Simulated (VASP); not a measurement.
# Si3Ge2 (P-6m2) in VASP: relaxation of cell and atoms with PBE

Aim: the relaxation of cell and atoms of Si3Ge2 with PBE.

All numbers are computed with VASP 6.6.1; they aren't measurements. Logs are shortened: lines on timing, memory, paths and dates and some standing lists are left out, and cuts for length are marked.

### 1 The cell of the first run

Symmetry: P-6m2, No. 187, hexagonal system. The conventional cell has a = 2.839 Å, b = 2.839 Å, c = 23.687 Å, α = 90.00°, β = 90.00°, γ = 120.00°. Within 3.5 Å of Si (site symmetry 3m) lie 12 Si at 2.69 to 2.84 Å. Si (site symmetry 3m) has 9 Si at 2.69 to 2.84 Å and 3 Ge at 2.95 Å within 3.5 Å. Within 3.5 Å of Si (site symmetry 3m) lie 9 Si at 2.69 to 2.84 Å and 3 Ge at 2.95 Å. Ge (site symmetry -6m2) has 6 Ge at 2.84 Å and 6 Si at 2.95 Å within 3.7 Å. Within 3.7 Å of Ge (site symmetry 3m) lie 9 Ge at 2.84 to 3.14 Å and 3 Si at 2.95 Å. Ge (site symmetry -6m2) has 12 Ge at 2.84 to 3.14 Å within 3.7 Å.

### 2 Relaxation of cell and atoms, PBE

INCAR

```
SYSTEM = Si3Ge2
PREC = Accurate ; ENCUT = 600
EDIFF = 1E-7 ; ISMEAR = 0
SIGMA = 0.1 ; LREAL = .False.
LASPH = .True. ; NELM = 100
ALGO = Fast ; ISIF = 3
LWAVE = .False. ; LCHARG = .False.
GGA = PE ; IBRION = 2
NSW = 100 ; EDIFFG = -0.01
KPAR = 4
```

KPOINTS

```
Automatic mesh
0
Gamma
  18 18 2
  0 0 0
```

POSCAR

```
Si3Ge2
1.0
    2.8393957302      0.0000000000      0.0000000000
   -1.4196978651      2.4589888338      0.0000000000
    0.0000000000      0.0000000000     23.6873924004
Si Ge
6 4
Direct
    0.6666666667      0.3333333333      0.8063435058
    0.6666666667      0.3333333333      0.1936564942
    0.3333333333      0.6666666667      0.7165008006
    0.3333333333      0.6666666667      0.8962821291
    0.3333333333      0.6666666667      0.1037178709
    0.3333333333      0.6666666667      0.2834991994
    0.6666666667      0.3333333333      0.0000000000
    0.6666666667      0.3333333333      0.3870500903
    0.6666666667      0.3333333333      0.6129499097
    0.3333333333      0.6666666667      0.5000000000
```

Potentials or basis: VASP PAW PBE potentials, release 64 (Si, Ge_d).

The run is started by

```sh
$ cat potpaw_PBE.64/Si/POTCAR potpaw_PBE.64/Ge_d/POTCAR > POTCAR
$ mpirun -np 4 vasp_std > vasp.out
```

OUTCAR:

```text
SYSTEM = Si3Ge2
   PREC = Accurate
   ENCUT = 600
   EDIFF = 1E-7
   ISMEAR = 0
   LREAL = .False.
   LASPH = .True.
   NELM = 100
   ISIF = 3
   GGA = PE
   IBRION = 2
   NSW = 100
   EDIFFG = -0.01

 ion  position               nearest neighbor table
   1  0.667  0.333  0.806-   3 2.69   3 2.69   3 2.69   4 2.69   4 2.69   4 2.69
   2  0.667  0.333  0.194-   6 2.69   6 2.69   6 2.69   5 2.69   5 2.69   5 2.69
   3  0.333  0.667  0.717-   1 2.69   1 2.69   1 2.69   9 2.95   9 2.95   9 2.95
   4  0.333  0.667  0.896-   1 2.69   1 2.69   1 2.69   7 2.95   7 2.95   7 2.95
   5  0.333  0.667  0.104-   2 2.69   2 2.69   2 2.69   7 2.95   7 2.95   7 2.95
   6  0.333  0.667  0.283-   2 2.69   2 2.69   2 2.69   8 2.95   8 2.95   8 2.95
   7  0.667  0.333  0.000-   4 2.95   5 2.95   4 2.95   5 2.95   4 2.95   5 2.95
   8  0.667  0.333  0.387-   6 2.95   6 2.95   6 2.95
   9  0.667  0.333  0.613-   3 2.95   3 2.95   3 2.95
  10  0.333  0.667  0.500-

  LATTYP: Found a hexagonal cell.
 ALAT       =     2.8393957302
 C/A-ratio  =     8.3424061495

  Lattice vectors:

 A1 = (   2.8393957302,   0.0000000000,   0.0000000000)
 A2 = (  -1.4196978651,   2.4589888338,   0.0000000000)
 A3 = (   0.0000000000,   0.0000000000,  23.6873924004)

Analysis of symmetry for initial positions (statically):
=====================================================================
 Subroutine PRICEL returns:
 Original cell was already a primitive cell.

 Routine SETGRP: Setting up the symmetry group for a
 hexagonal supercell.

 Subroutine GETGRP returns: Found 12 space group operations
 (whereof 12 operations were pure point group operations)
 out of a pool of 24 trial point group operations.

The static configuration has the point symmetry D_3h.

Analysis of symmetry for dynamics (positions and initial velocities):
=====================================================================
 Subroutine PRICEL returns:
 Original cell was already a primitive cell.

 Routine SETGRP: Setting up the symmetry group for a
 hexagonal supercell.

 Subroutine GETGRP returns: Found 12 space group operations
 (whereof 12 operations were pure point group operations)
 out of a pool of 24 trial point group operations.

The dynamic configuration has the point symmetry D_3h.

 Subroutine INISYM returns: Found 12 space group operations
 (whereof 12 operations are pure point group operations),
 and found     1 'primitive' translations

----------------------------------------------------------------------------------------

                                     Primitive cell

  volume of cell :     165.3864

  direct lattice vectors                    reciprocal lattice vectors
     2.839395730  0.000000000  0.000000000     0.352187611  0.203335612  0.000000000
    -1.419697865  2.458988834  0.000000000     0.000000000  0.406671224  0.000000000
     0.000000000  0.000000000 23.687392400     0.000000000  0.000000000  0.042216551

  length of vectors
     2.839395730  2.839395730 23.687392400     0.406671224  0.406671224  0.042216551

  position of ions in fractional coordinates (direct lattice)
     0.666666667  0.333333333  0.806343506
     0.666666667  0.333333333  0.193656494
     0.333333333  0.666666667  0.716500801
     0.333333333  0.666666667  0.896282129
     0.333333333  0.666666667  0.103717871
     0.333333333  0.666666667  0.283499199
     0.666666667  0.333333333  0.000000000
     0.666666667  0.333333333  0.387050090
     0.666666667  0.333333333  0.612949910
     0.333333333  0.666666667  0.500000000

  ion indices of the primitive-cell ions
   primitive index   ion index
                 1           1
                 2           2
                 3           3
                 4           4
                 5           5
                 6           6
                 7           7
                 8           8
                 9           9
                10          10

----------------------------------------------------------------------------------------

 KPOINTS: Automatic mesh

Automatic generation of k-mesh.
 Grid dimensions read from file:
 generate k-points for:   18   18    2

 Generating k-lattice:

  Cartesian coordinates                     Fractional coordinates (reciprocal lattice)
     0.019565978  0.011296423  0.000000000     0.055555556  0.000000000  0.000000000
     0.000000000  0.022592846  0.000000000     0.000000000  0.055555556  0.000000000
     0.000000000  0.000000000  0.021108275     0.000000000  0.000000000  0.500000000

  Length of vectors
     0.022592846  0.022592846  0.021108275

  Shift w.r.t. Gamma in fractional coordinates (k-lattice)
     0.000000000  0.000000000  0.000000000

 Subroutine IBZKPT returns following result:
 ===========================================

 Found     74 irreducible k-points:

 Following reciprocal coordinates:
            Coordinates               Weight
  0.000000  0.000000  0.000000      1.000000
  0.055556  0.000000  0.000000      6.000000
  0.111111  0.000000  0.000000      6.000000
  0.166667  0.000000  0.000000      6.000000
  0.222222  0.000000  0.000000      6.000000
  0.277778  0.000000  0.000000      6.000000
[... 16 lines left out ...]
  0.333333  0.111111  0.000000     12.000000
  0.388889  0.111111  0.000000     12.000000
 [... further k-points ...]
   k-points           NKPTS =     74   k-points in BZ     NKDIM =     74   number of bands    NBANDS=     48
   number of dos      NEDOS =    301   number of ions     NIONS =     10
   total plane-waves  NPLWV = 110592
   dimension x,y,z NGX =    24 NGY =   24 NGZ =  192
   dimension x,y,z NGXF=    48 NGYF=   48 NGZF=  384
   ions per type =               6   4
   NGX,Y,Z   is equivalent  to a cutoff of  14.05, 14.05, 13.48 a.u.
   NGXF,Y,Z  is equivalent  to a cutoff of  28.10, 28.10, 26.95 a.u.
 SYSTEM =  Si3Ge2
   PREC   = accura    normal or accurate (medium, high low for compatibility)
   ISTART =      0    job   : 0-new  1-cont  2-samecut
   ICHARG =      2    charge: 1-file 2-atom 10-const
   ISPIN  =      1    spin polarized calculation?
   LNONCOLLINEAR =      F non collinear calculations
   LSORBIT =      F    spin-orbit coupling
   LASPH  =      T    aspherical Exc in radial PAW
   ENCUT  =  600.0 eV  44.10 Ry    6.64 a.u.   5.67  5.67 47.31*2*pi/ulx,y,z
   NELM   =    100;   NELMIN=  2; NELMDL= -5     # of ELM steps
   EDIFF  = 0.1E-06   stopping-criterion for ELM
   LREAL  =      F    real-space projection
   EDIFFG = -.1E-01   stopping-criterion for IOM
   NSW    =    100    number of steps for IOM
   IBRION =      2    ionic relax: 0-MD 1-quasi-New 2-CG
   NFREE  =      1    steps in history (QN), initial steepest desc. (CG)
   ISIF   =      3    stress and relaxation
   ISYM   =      2    0-nonsym 1-usesym 2-fastsym
   POTIM  = 0.5000    time-step for ionic-motion
   TEBEG  =    0.0;   TEEND  =   0.0 temperature during run
   PSTRESS=    0.0 pullay stress
   NELECT =      80.0000    total number of electrons
   NUPDOWN=      -1.0000    fix difference up-down
   EMIN   =  10.00;   EMAX   =-10.00  energy-range for DOS
   EFERMI =   0.00;   METHOD = LEGACY
   ISMEAR =     0;   SIGMA  =   0.10  broadening in eV -4-tet -1-fermi 0-gaus
   EFERMI_NEDOS =   21; number of points for ismear=-14 and -15
   IALGO  =     68    algorithm
   IMIX   =      4    mixing-type and parameters
     AMIX     =   0.40;   BMIX     =  1.00
     AMIX_MAG =   1.60;   BMIX_MAG =  1.00
  volume/ion in A,a.u.               =      16.54       111.61
  Fermi-wavevector in a.u.,A,eV,Ry     =   1.285104  2.428494 22.469914  1.651492
  Thomas-Fermi vector in A             =   2.417258
   LORBIT       =      0    0 simple, 1 ext, 2 COOP (PROOUT), +10 PAW based schemes
   GGA     = PE    functional components
   LHFCALC =     F    Hartree Fock is set to
   AEXX    =    0.0000 exact exchange contribution
   IVDW    =     0    specifies the selected vdW correction
   LEPSILON=     F    determine dielectric tensor
   LRPA    =     F    only Hartree local field effects (RPA)
 conjugate gradient relaxation of ions
 non-spin polarized calculation
 RMM-DIIS sequential band-by-band and
 Gauss-broadening in eV      SIGMA  =   0.10
  energy-cutoff  :      600.00
  volume of cell :      165.39
 maximum number of plane-waves:      5555
 NGX is ok and might be reduce to    24

--------------------------------------- Ionic step        1  -------------------------------------------

 number of electron      80.0000028 magnetization

 Free energy of the ion-electron system (eV)
  ---------------------------------------------------
  ext. energy  EPLUGINS =         0.00000000
  ---------------------------------------------------
  free energy    TOTEN  =       -45.80646413 eV

  energy without entropy =      -45.78805020  energy(sigma->0) =      -45.79725717

------------------------ aborting loop because EDIFF is reached ----------------------------------------

  FORCE on cell =-STRESS in cart. coord.  units (eV):
  Direction    XX          YY          ZZ          XY          YZ          ZX
  --------------------------------------------------------------------------------------
  -------------------------------------------------------------------------------------
  Total       -0.2791973     -0.2791973      0.9423449      0.0000000     -0.0000000      0.0000000
  in kB       -2.7047186     -2.7047186      9.1289478      0.0000000     -0.0000000      0.0000000
  external PRESSURE =       1.2398368 kB  Pullay stress =       0.0000000 kB
[... 113 lines left out ...]
  FREE ENERGIE OF THE ION-ELECTRON SYSTEM (eV)
  ---------------------------------------------------
  free  energy   TOTEN  =       -45.8142871536 eV

  energy  without entropy=      -45.7985781531  energy(sigma->0) =      -45.80643265

[... ionic steps 4 to 12 ...]

--------------------------------------- Ionic step       13  -------------------------------------------

 number of electron      80.0000015 magnetization

------------------------ aborting loop because EDIFF is reached ----------------------------------------

  FORCE on cell =-STRESS in cart. coord.  units (eV):
  Direction    XX          YY          ZZ          XY          YZ          ZX
  --------------------------------------------------------------------------------------
  -------------------------------------------------------------------------------------
  Total        0.1463068      0.1463068      0.0473368      0.0000000     -0.0000000     -0.0000000
  in kB        1.4186351      1.4186351      0.4589919      0.0000000     -0.0000000     -0.0000000
  external PRESSURE =       1.0987540 kB  Pullay stress =       0.0000000 kB
[... 73 lines left out ...]
  energy  without entropy=      -45.7991168364  energy(sigma->0) =      -45.80704034

--------------------------------------- Ionic step       15  -------------------------------------------

 number of electron      80.0000016 magnetization

 Free energy of the ion-electron system (eV)
  ---------------------------------------------------
  ext. energy  EPLUGINS =         0.00000000
  ---------------------------------------------------
  free energy    TOTEN  =       -45.81499616 eV

  energy without entropy =      -45.79909651  energy(sigma->0) =      -45.80704634

 E-fermi :   8.3810     XC(G=0): -11.1691

 val. band max:        8.3790050559   @ k =   0.3333   0.2778   0.0000
 cond. band min:       8.3829318009   @ k =   0.2222   0.1111   0.5000
 fundamental gap:      0.0039267450
 Fermi energy:         8.3809844682

 k-point     1 :       0.0000    0.0000    0.0000
  band No.  band energies     occupation
      1     -16.4318      2.00000
      2     -16.4296      2.00000
      3     -16.4295      2.00000
      4     -16.4136      2.00000
      5     -16.4097      2.00000
      6     -16.4097      2.00000
[... 1213 lines left out ...]
     47       9.9377      0.00000
     48      10.0789      0.00000

 [... further k-points ...]

------------------------ aborting loop because EDIFF is reached ----------------------------------------

  FORCE on cell =-STRESS in cart. coord.  units (eV):
  Direction    XX          YY          ZZ          XY          YZ          ZX
  --------------------------------------------------------------------------------------
  -------------------------------------------------------------------------------------
  Total        0.0694966      0.0694966      0.0120422      0.0000000      0.0000000     -0.0000000
  in kB        0.6732497      0.6732497      0.1166594      0.0000000      0.0000000     -0.0000000
  external PRESSURE =       0.4877196 kB  Pullay stress =       0.0000000 kB
[... 25 lines left out ...]
  FREE ENERGIE OF THE ION-ELECTRON SYSTEM (eV)
  ---------------------------------------------------
  free  energy   TOTEN  =       -45.8149961645 eV

  energy  without entropy=      -45.7990965074  energy(sigma->0) =      -45.80704634

 reached required accuracy - stopping structural energy minimisation
```

Run time: 65 min. Hardware: 4 MPI ranks of Oxide Virtual Turin-like, shared host; peak memory 0.71 GiB.

What came out:

| Item | Value |
| --- | --- |
| Free energy | -45.8150 eV |
| Energy gained by relaxing | 0.9 meV/atom |
| Ionic steps | 15 |
| Pressure after relaxing | 0.0 GPa |
| Largest force after relaxing | 0.010 eV/Å |

Forces on the atoms (eV/Å):
```
Si   0.000  0.000 -0.004
Si   0.000  0.000  0.004
Si   0.000  0.000  0.007
Si   0.000  0.000 -0.008
Si   0.000  0.000  0.008
Si   0.000  0.000 -0.007
Ge   0.000  0.000  0.000
Ge   0.000  0.000  0.010
Ge   0.000  0.000 -0.010
Ge   0.000  0.000  0.000
```

Step by step:
| step | energy change (eV) | largest force (eV/Å) | pressure (GPa) | volume (Å³) |
| --- | --- | --- | --- | --- |
| 1 | 0.0000 | 0.1387 | 0.12 | 165.39 |
| 2 | -0.0061 | 0.0723 | -0.05 | 165.69 |
| 3 | -0.0078 | 0.0253 | -0.19 | 165.94 |
| 4 | -0.0078 | 0.0249 | -0.19 | 165.93 |
| 5 | -0.0082 | 0.0203 | 0.05 | 165.42 |
| 6 | -0.0082 | 0.0209 | 0.02 | 165.48 |
| 7 | -0.0083 | 0.0151 | 0.02 | 165.48 |
| 8 | -0.0083 | 0.0133 | 0.01 | 165.47 |
| 9 | -0.0084 | 0.0107 | -0.01 | 165.51 |
| 10 | -0.0084 | 0.0145 | -0.04 | 165.56 |
| 11 | -0.0084 | 0.0137 | -0.02 | 165.53 |
| 12 | -0.0085 | 0.0113 | 0.02 | 165.43 |
| 13 | -0.0084 | 0.0127 | 0.11 | 165.24 |
| 14 | -0.0085 | 0.0104 | 0.05 | 165.37 |
| 15 | -0.0085 | 0.0096 | 0.05 | 165.39 |

Final structure:
```
Si Ge
1.0
     2.82990    0.00000    0.00000
    -1.41495    2.45077    0.00000
     0.00000    0.00000   23.84647
Si Ge
6 4
Direct
  0.66667 0.33333 0.80582
  0.66667 0.33333 0.19418
  0.33333 0.66667 0.71544
  0.33333 0.66667 0.89652
  0.33333 0.66667 0.10348
  0.33333 0.66667 0.28456
  0.66667 0.33333 0.00000
  0.66667 0.33333 0.38697
  0.66667 0.33333 0.61303
  0.33333 0.66667 0.50000
```

Caveat: the bands computed are all filled at some k points, so no gap is given.
